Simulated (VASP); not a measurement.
Set up this calculation in VASP 6.6.1, as the native input.

```yaml
Task: single point
Functional: r2SCAN
Potentials_or_basis: VASP PAW PBE potentials, release 64 (Si, O)
Cutoff: 520 eV
k_mesh: 6 × 6 × 6
Occupations: gaussian, width 0.02 eV
Spin: no spin polarisation
Dipole_correction: no
Further_INCAR_settings: ALGO = Normal; EDIFF = 1e-07; NBANDS = 25
```

SiO2:

```
CELL_PARAMETERS angstrom
-2.63423 2.63423 3.72575
2.63423 -2.63423 3.72575
2.63423 2.63423 -3.72575
ATOMIC_POSITIONS crystal
Si 0.00000 0.00000 0.00000
Si 0.75000 0.25000 0.50000
O 0.37500 0.12653 0.25153
O 0.87653 0.62500 0.75153
O 0.87347 0.12500 0.24847
O 0.87500 0.12347 0.74847
```

One way to write it, as run:

POSCAR

```
SiO2
1.0
   -2.6342319182      2.6342319182      3.7257453236
    2.6342319182     -2.6342319182      3.7257453236
    2.6342319182      2.6342319182     -3.7257453236
Si O
2 4
Direct
    0.0000000000      0.0000000000      0.0000000000
    0.7500000000      0.2500000000      0.5000000000
    0.3750000000      0.1265325304      0.2515325304
    0.8765325304      0.6250000000      0.7515325304
    0.8734674696      0.1250000000      0.2484674696
    0.8750000000      0.1234674696      0.7484674696
```

INCAR.step1

```
PREC = Accurate
ENCUT = 520
ISMEAR = 0
SIGMA = 0.02
LREAL = False
LASPH = True
NELM = 80
NBANDS = 25
GGA = PE
ALGO = Normal
EDIFF = 1E-4
LWAVE = True
LCHARG = False
```

INCAR.step2

```
PREC = Accurate
ENCUT = 520
EDIFF = 1E-7
ISMEAR = 0
SIGMA = 0.02
LREAL = False
LASPH = True
NELM = 80
ALGO = Normal
ISIF = 2
LWAVE = False
LCHARG = False
METAGGA = R2SCAN
LMIXTAU = True
NBANDS = 25
ISTART = 1
```

KPOINTS

```
Automatic mesh
0
Gamma
  6 6 6
```

Potentials or basis: VASP PAW PBE potentials, release 64 (Si, O).

Command:

```console
$ cat potpaw_PBE.64/Si/POTCAR potpaw_PBE.64/O/POTCAR > POTCAR
$ cp INCAR.step1 INCAR
$ mpirun -np 1 vasp_std > vasp.out
$ cp INCAR.step2 INCAR
$ mpirun -np 1 vasp_std > vasp.out
```

It gave:

The pressure is -3.0 GPa and the band gap on the k mesh is 5.99 eV (least direct gap 6.00 eV).

Caveat: the PAW data sets were made with another functional, which shifts forces and pressure a little.

Wall time 3 min on 1 thread of Intel(R) Xeon(R) Platinum 8488C (Sapphire Rapids), with other jobs on the host, peak memory 0.27 GiB.
